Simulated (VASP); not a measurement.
Set up this calculation in VASP 6.6.1, as the native input.

```yaml
Task: single point
Functional: PBE
Potentials_or_basis: VASP PAW PBE potentials, release 64 (Cr_pv, F, Mg, N)
Cutoff: 520 eV
k_mesh: 4 × 5 × 4, shifted
Occupations: fermi-dirac, width 0.1 eV
Spin: collinear spin, ferromagnetic start
Starting_moments: "[3.0, 0.0, 0.0, 0.0, 0.0, 0.0, 0.0, 0.0, 0.0] μB"
Hubbard_terms: Cr d U = 5.88 eV, J = 0.96 eV
Dipole_correction: no
LDAUTYPE: 1
Hund's_J: 0.96
Further_INCAR_settings: ALGO = Normal; EDIFF = 1e-06; NBANDS = 44; ISYM = 0
```

The structure of MgCrNF6 (a cell with a defect) lies in POSCAR:

```
MgCrNF6
1.0
    5.3108080000     -0.1116160000      0.0205160000
   -2.7520660000      4.7344460000      0.0346970000
    0.0820970000     -3.0744180000      4.5498930000
Cr F Mg N
1 6 1 1
Direct
    0.9995280000      0.9803500000      0.0135600000
    0.2572080000      0.9474870000      0.8060080000
    0.8772060000      0.0940440000      0.7501070000
    0.6633430000      0.5373480000      0.7884900000
    0.7576170000      0.1239330000      0.2374710000
    0.1475470000      0.8930720000      0.2386740000
    0.3575530000      0.5141310000      0.2489340000
    0.4979550000      0.0313600000      0.5073420000
    0.6819380000      0.3644910000      0.1000290000
```

The input as run:

INCAR

```
SYSTEM = MgCrNF6
  PREC = Accurate
  ENCUT = 520
  EDIFF = 1E-6
  ISMEAR = -1
  SIGMA = 0.1
  LREAL = .FALSE.
  LASPH = .TRUE.
  NELM = 150
  ALGO = Normal
  ISIF = 2
  LWAVE = .FALSE.
  LCHARG = .TRUE.
  ISPIN = 2
  MAGMOM = 3 0 0 0 0 0 0 0 0
  LORBIT = 11
  LMAXMIX = 4
  LDAU = .TRUE.
  LDAUTYPE = 1
  LDAUL = 2 -1 -1 -1
  LDAUU = 5.88 0 0 0
  LDAUJ = 0.96 0 0 0
  LDAUPRINT = 1
  GGA = PE
  LELF = .TRUE.
  LVHAR = .TRUE.
  NBANDS = 44
  ISYM = 0
```

KPOINTS

```
Automatic mesh
0
Gamma
  4 5 4
  0.5 0.5 0.5
```

Potentials or basis: VASP PAW PBE potentials, release 64 (Cr_pv, F, Mg, N).

The run is started by

```bash
$ cat potpaw_PBE.64/Cr_pv/POTCAR potpaw_PBE.64/F/POTCAR potpaw_PBE.64/Mg/POTCAR potpaw_PBE.64/N/POTCAR > POTCAR
$ mpirun -np 1 vasp_std > vasp.out
```

It gave:

The pressure is 3.6 GPa, the largest force is 4.530 eV/Å and the band gap on the k mesh is 0.46 eV. The net moment is -1.00 μB per cell, the site moments are Cr +0.95; F -0.10, -0.04, +0.01, -0.00 (each value once); Mg +0.00; N -1.34 μB and the valence electrons inside the program's atomic spheres are Cr 10.58; F 6.12, 6.06, 6.07, 6.14, 6.05 (each value once); Mg 0.27; N 3.21.

Run time: 46 min on 1 thread of Intel(R) Xeon(R) Platinum 8559C (Emerald Rapids), with other jobs on the host, peak memory 0.55 GiB.
